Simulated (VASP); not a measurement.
# Bi3AsSe3 (R3m) in VASP: single point with PBE

Aim: the single point of Bi3AsSe3 with PBE.

All numbers are computed with VASP 6.6.1; they aren't measurements. Logs are shortened: lines on timing, memory, paths and dates and some standing lists are left out, and cuts for length are marked.

### Step 1. The cell of the first run

The structure is trigonal, space group R3m (No. 160). Conventional cell: a = 9.905 Å, b = 9.905 Å, c = 7.236 Å, α = 90.00°, β = 90.00°, γ = 120.00°. Within 4.2 Å of Bi (site symmetry m) lie 6 Se at 3.16 to 4.03 Å and 2 As at 3.76 to 3.93 Å and 6 Bi at 3.83 to 3.90 Å. Within 3.0 Å of As (site symmetry 3m) lie 3 Se at 2.30 Å. Se (site symmetry m) has 1 As at 2.30 Å within 3.0 Å.

### Step 2. Single point, PBE

Contents of INCAR:

```
PREC = Accurate
ENCUT = 500
EDIFF = 1E-6
ISMEAR = -1
SIGMA = 0.1
LREAL = False
LASPH = True
NELM = 120
ALGO = Normal
ISIF = 2
LWAVE = False
LCHARG = False
GGA = PE
NBANDS = 43
GGA_COMPAT = False
```

Contents of KPOINTS:

```
Automatic mesh
0
Gamma
  6 6 6
```

Contents of POSCAR:

```
Bi3AsSe3
1.0
    6.2064570000      0.0000000000      0.0000000000
   -1.6971890000      5.9698920000      0.0000000000
   -1.6971890000     -2.2469390000      5.5309050000
Bi As Se
3 1 3
Direct
    0.9957000000      0.9957000000      0.6088000000
    0.6088000000      0.9957000000      0.9957000000
    0.9957000000      0.6088000000      0.9957000000
    0.4458000000      0.4458000000      0.4458000000
    0.4310000000      0.4310000000      0.0670000000
    0.0670000000      0.4310000000      0.4310000000
    0.4310000000      0.0670000000      0.4310000000
```

Potentials or basis: VASP PAW PBE potentials, release 64 (Bi_d, As, Se).

The run is started by

```bash
$ cat potpaw_PBE.64/Bi_d/POTCAR potpaw_PBE.64/As/POTCAR potpaw_PBE.64/Se/POTCAR > POTCAR
$ mpirun -np 1 vasp_std > vasp.out
```

OUTCAR:

```text
PREC = Accurate
   ENCUT = 500
   EDIFF = 1E-6
   ISMEAR = -1
   LREAL = False
   LASPH = True
   NELM = 120
   ISIF = 2
   GGA = PE

 ion  position               nearest neighbor table
   1  0.996  0.996  0.609-   6 3.16   7 3.16   5 3.21   3 3.83   2 3.83   3 3.90   3 3.90   2 3.90
                             2 3.90
   2  0.609  0.996  0.996-   5 3.16   7 3.16   6 3.21   3 3.83   1 3.83   3 3.90   3 3.90   1 3.90
                             1 3.90
   3  0.996  0.609  0.996-   6 3.16   5 3.16   7 3.21   1 3.83   2 3.83   1 3.90   2 3.90   1 3.90
                             2 3.90
   4  0.446  0.446  0.446-   7 2.30   5 2.30   6 2.30
   5  0.431  0.431  0.067-   4 2.30   2 3.16   3 3.16   1 3.21
   6  0.067  0.431  0.431-   4 2.30   1 3.16   3 3.16   2 3.21
   7  0.431  0.067  0.431-   4 2.30   2 3.16   1 3.16   3 3.21

  LATTYP: Found a trigonal (rhomboedric) cell.
 ALAT       =     6.2064559525
 COS(alpha) =    -0.2734554169

  Lattice vectors:

 A1 = (   6.2064570000,   0.0000000000,   0.0000000000)
 A2 = (  -1.6971890000,   5.9698920000,   0.0000000000)
 A3 = (  -1.6971890000,  -2.2469390000,   5.5309050000)

Analysis of symmetry for initial positions (statically):
=====================================================================
 Subroutine PRICEL returns:
 Original cell was already a primitive cell.

 Routine SETGRP: Setting up the symmetry group for a
 trigonal (rhombohedral) supercell.

 Subroutine GETGRP returns: Found  6 space group operations
 (whereof  6 operations were pure point group operations)
 out of a pool of 12 trial point group operations.

The static configuration has the point symmetry C_3v.

Analysis of symmetry for dynamics (positions and initial velocities):
=====================================================================
 Subroutine PRICEL returns:
 Original cell was already a primitive cell.

 Routine SETGRP: Setting up the symmetry group for a
 trigonal (rhombohedral) supercell.

 Subroutine GETGRP returns: Found  6 space group operations
 (whereof  6 operations were pure point group operations)
 out of a pool of 12 trial point group operations.

The dynamic configuration has the point symmetry C_3v.

 Subroutine INISYM returns: Found  6 space group operations
 (whereof  6 operations are pure point group operations),
 and found     1 'primitive' translations

----------------------------------------------------------------------------------------

                                     Primitive cell

  volume of cell :     204.9304

  direct lattice vectors                    reciprocal lattice vectors
     6.206457000  0.000000000  0.000000000     0.161122521  0.045805748  0.068050001
    -1.697189000  5.969892000  0.000000000     0.000000000  0.167507218  0.068050075
    -1.697189000 -2.246939000  5.530905000     0.000000000  0.000000000  0.180802238

  length of vectors
     6.206457000  6.206453173  6.206455953     0.180802202  0.180802325  0.180802238

  position of ions in fractional coordinates (direct lattice)
     0.995700000  0.995700000  0.608800000
     0.608800000  0.995700000  0.995700000
     0.995700000  0.608800000  0.995700000
     0.445800000  0.445800000  0.445800000
     0.431000000  0.431000000  0.067000000
     0.067000000  0.431000000  0.431000000
     0.431000000  0.067000000  0.431000000

  ion indices of the primitive-cell ions
   primitive index   ion index
                 1           1
                 2           2
                 3           3
                 4           4
                 5           5
                 6           6
                 7           7

----------------------------------------------------------------------------------------

 KPOINTS: Automatic mesh

Automatic generation of k-mesh.
 Grid dimensions read from file:
 generate k-points for:    6    6    6

 Generating k-lattice:

  Cartesian coordinates                     Fractional coordinates (reciprocal lattice)
     0.026853754  0.007634291  0.011341667     0.166666667  0.000000000 -0.000000000
     0.000000000  0.027917870  0.011341679     0.000000000  0.166666667  0.000000000
     0.000000000  0.000000000  0.030133706     0.000000000  0.000000000  0.166666667

  Length of vectors
     0.030133700  0.030133721  0.030133706

  Shift w.r.t. Gamma in fractional coordinates (k-lattice)
     0.000000000  0.000000000  0.000000000

 Subroutine IBZKPT returns following result:
 ===========================================

 Found     32 irreducible k-points:

 Following reciprocal coordinates:
            Coordinates               Weight
  0.000000  0.000000  0.000000      1.000000
  0.166667 -0.000000  0.000000      6.000000
  0.333333 -0.000000  0.000000      6.000000
  0.500000  0.000000  0.000000      3.000000
  0.166667  0.166667 -0.000000      6.000000
  0.333333  0.166667 -0.000000     12.000000
[... 16 lines left out ...]
  0.500000  0.500000  0.166667      6.000000
 -0.333333  0.500000  0.166667     12.000000
 [... further k-points ...]
   k-points           NKPTS =     32   k-points in BZ     NKDIM =     32   number of bands    NBANDS=     43
   number of dos      NEDOS =    301   number of ions     NIONS =      7
   total plane-waves  NPLWV = 110592
   dimension x,y,z NGX =    48 NGY =   48 NGZ =   48
   dimension x,y,z NGXF=    96 NGYF=   96 NGZF=   96
   ions per type =               3   1   3
   NGX,Y,Z   is equivalent  to a cutoff of  12.86, 12.86, 12.86 a.u.
   NGXF,Y,Z  is equivalent  to a cutoff of  25.71, 25.71, 25.71 a.u.
 SYSTEM =  unknown system
   PREC   = accura    normal or accurate (medium, high low for compatibility)
   ISTART =      0    job   : 0-new  1-cont  2-samecut
   ICHARG =      2    charge: 1-file 2-atom 10-const
   ISPIN  =      1    spin polarized calculation?
   LNONCOLLINEAR =      F non collinear calculations
   LSORBIT =      F    spin-orbit coupling
   LASPH  =      T    aspherical Exc in radial PAW
   ENCUT  =  500.0 eV  36.75 Ry    6.06 a.u.  11.32 11.32 11.32*2*pi/ulx,y,z
   NELM   =    120;   NELMIN=  2; NELMDL= -5     # of ELM steps
   EDIFF  = 0.1E-05   stopping-criterion for ELM
   LREAL  =      F    real-space projection
   EDIFFG = 0.1E-04   stopping-criterion for IOM
   NSW    =      0    number of steps for IOM
   IBRION =     -1    ionic relax: 0-MD 1-quasi-New 2-CG
   NFREE  =      0    steps in history (QN), initial steepest desc. (CG)
   ISIF   =      2    stress and relaxation
   ISYM   =      2    0-nonsym 1-usesym 2-fastsym
   POTIM  = 0.5000    time-step for ionic-motion
   TEBEG  =    0.0;   TEEND  =   0.0 temperature during run
   PSTRESS=    0.0 pullay stress
   NELECT =      68.0000    total number of electrons
   NUPDOWN=      -1.0000    fix difference up-down
   EMIN   =  10.00;   EMAX   =-10.00  energy-range for DOS
   EFERMI =   0.00;   METHOD = LEGACY
   ISMEAR =    -1;   SIGMA  =   0.10  broadening in eV -4-tet -1-fermi 0-gaus
   EFERMI_NEDOS =   21; number of points for ismear=-14 and -15
   IALGO  =     38    algorithm
   IMIX   =      4    mixing-type and parameters
     AMIX     =   0.40;   BMIX     =  1.00
     AMIX_MAG =   1.60;   BMIX_MAG =  1.00
  volume/ion in A,a.u.               =      29.28       197.56
  Fermi-wavevector in a.u.,A,eV,Ry     =   1.133380  2.141778 17.477376  1.284551
  Thomas-Fermi vector in A             =   2.270083
   LORBIT       =      0    0 simple, 1 ext, 2 COOP (PROOUT), +10 PAW based schemes
   GGA     = PE    functional components
   LHFCALC =     F    Hartree Fock is set to
   AEXX    =    0.0000 exact exchange contribution
   IVDW    =     0    specifies the selected vdW correction
   LEPSILON=     F    determine dielectric tensor
   LRPA    =     F    only Hartree local field effects (RPA)
 non-spin polarized calculation
  energy-cutoff  :      500.00
  volume of cell :      204.93
 maximum number of plane-waves:      5241
 NGX is ok and might be reduce to    48

 number of electron      68.0000013 magnetization

 Free energy of the ion-electron system (eV)
  ---------------------------------------------------
  ext. energy  EPLUGINS =         0.00000000
  ---------------------------------------------------
  free energy    TOTEN  =       -25.42226550 eV

  energy without entropy =      -25.25152835  energy(sigma->0) =      -25.33689693

 E-fermi :   5.3945     XC(G=0):  -9.5179

 val. band max:        5.3933456132   @ k =  -0.3333   0.1667   0.1667
 cond. band min:       5.4036810657   @ k =   0.5000   0.1667   0.0000
 fundamental gap:      0.0103354524
 Fermi energy:         5.3944856346

 k-point     1 :       0.0000    0.0000    0.0000
  band No.  band energies     occupation
      1     -17.8388      2.00000
      2     -17.8388      2.00000
      3     -17.8319      2.00000
      4     -17.8282      2.00000
      5     -17.8282      2.00000
      6     -17.8187      2.00000
[... 35 lines left out ...]
     42       9.4601      0.00000
     43       9.4601      0.00000

 k-point     2 :       0.1667   -0.0000    0.0000
  band No.  band energies     occupation
      1     -17.8388      2.00000
      2     -17.8378      2.00000
      3     -17.8309      2.00000
      4     -17.8286      2.00000
      5     -17.8273      2.00000
      6     -17.8191      2.00000
[... 35 lines left out ...]
     42       9.1741      0.00000
     43       9.6137      0.00000

 k-point     3 :       0.3333   -0.0000    0.0000
  band No.  band energies     occupation
      1     -17.8388      2.00000
      2     -17.8349      2.00000
      3     -17.8301      2.00000
      4     -17.8281      2.00000
      5     -17.8261      2.00000
      6     -17.8202      2.00000
[... 35 lines left out ...]
     42       8.7624      0.00000
     43       9.8239      0.00000

 k-point     4 :       0.5000    0.0000    0.0000
  band No.  band energies     occupation
      1     -17.8387      2.00000
      2     -17.8325      2.00000
      3     -17.8304      2.00000
      4     -17.8269      2.00000
      5     -17.8263      2.00000
      6     -17.8211      2.00000
[... 863 lines left out ...]
     42       8.5534      0.00000
     43       9.2564      0.00000

 k-point    23 :       0.5000    0.5000    0.1667
  band No.  band energies     occupation
      1     -17.8385      2.00000
      2     -17.8367      2.00000
      3     -17.8297      2.00000
      4     -17.8297      2.00000
      5     -17.8234      2.00000
      6     -17.8216      2.00000
[... 35 lines left out ...]
     42       8.2496      0.00000
     43       8.9811      0.00000

 k-point    24 :      -0.3333    0.5000    0.1667
  band No.  band energies     occupation
      1     -17.8385      2.00000
      2     -17.8375      2.00000
      3     -17.8312      2.00000
      4     -17.8284      2.00000
      5     -17.8226      2.00000
      6     -17.8214      2.00000
[... 35 lines left out ...]
     42       8.4487      0.00000
     43       9.0545      0.00000

 [... further k-points ...]

------------------------ aborting loop because EDIFF is reached ----------------------------------------

  FORCE on cell =-STRESS in cart. coord.  units (eV):
  Direction    XX          YY          ZZ          XY          YZ          ZX
  --------------------------------------------------------------------------------------
  -------------------------------------------------------------------------------------
  Total        2.0180626      1.7370535      0.9472514     -0.4942247     -0.9720616     -0.7342317
  in kB       15.7775219     13.5805501      7.4057565     -3.8639244     -7.5997262     -5.7403354
  external PRESSURE =      12.2546095 kB  Pullay stress =       0.0000000 kB

 VOLUME and BASIS-vectors are now :
 -----------------------------------------------------------------------------
  energy-cutoff  :      500.00
  volume of cell :      204.93
      direct lattice vectors                 reciprocal lattice vectors
     6.206457000  0.000000000  0.000000000     0.161122521  0.045805748  0.068050001
    -1.697189000  5.969892000  0.000000000     0.000000000  0.167507218  0.068050075
    -1.697189000 -2.246939000  5.530905000     0.000000000  0.000000000  0.180802238

 POSITION                                       TOTAL-FORCE (eV/Angst)
 -----------------------------------------------------------------------------------
      3.45663      4.57629      3.36721         0.011835      0.015669      0.460589
      0.39871      3.70694      5.50712         0.401546      0.126460      0.187873
      3.45663      1.39719      5.50712         0.011835      0.420822      0.187873
      1.25362      1.65969      2.46568         0.868683      1.150062      1.708558
      1.82978      2.42248      0.37057         0.362769      0.480277     -1.959663
     -1.04714      1.60459      2.38382        -2.019438     -0.196964     -0.292615
      1.82978     -0.56845      2.38382         0.362769     -1.996326     -0.292615
 -----------------------------------------------------------------------------------
    total drift:                               -0.000011     -0.000026     -0.000029

  FREE ENERGIE OF THE ION-ELECTRON SYSTEM (eV)
  ---------------------------------------------------
  free  energy   TOTEN  =       -25.4222655000 eV

  energy  without entropy=      -25.2515283538  energy(sigma->0) =      -25.33689693
```

Run time: 6.1 min. Hardware: 1 thread of Oxide Virtual Turin-like, shared host; peak memory 0.44 GiB.

Results:

```
Free energy            : -25.4223 eV
Pressure               : 1.2 GPa
Largest force          : 2.235 eV/Å
Band gap on the k mesh : zero (bands 34 and 35 overlap by 0.49 eV)
```

Forces in eV/Å, atoms in the order of the input:
```
Bi   0.012  0.016  0.461
Bi   0.402  0.126  0.188
Bi   0.012  0.421  0.188
As   0.869  1.150  1.709
Se   0.363  0.480 -1.960
Se  -2.019 -0.197 -0.293
Se   0.363 -1.996 -0.293
```

Stress tensor (GPa, compression positive):
```
 1.58 -0.39 -0.57
-0.39  1.36 -0.76
-0.57 -0.76  0.74
```

Caveat: spin-orbit coupling is left out, which moves the levels of the heavy elements; forces of over 1 eV/Å act on the atoms, so gaps and moduli don't describe the material at rest.
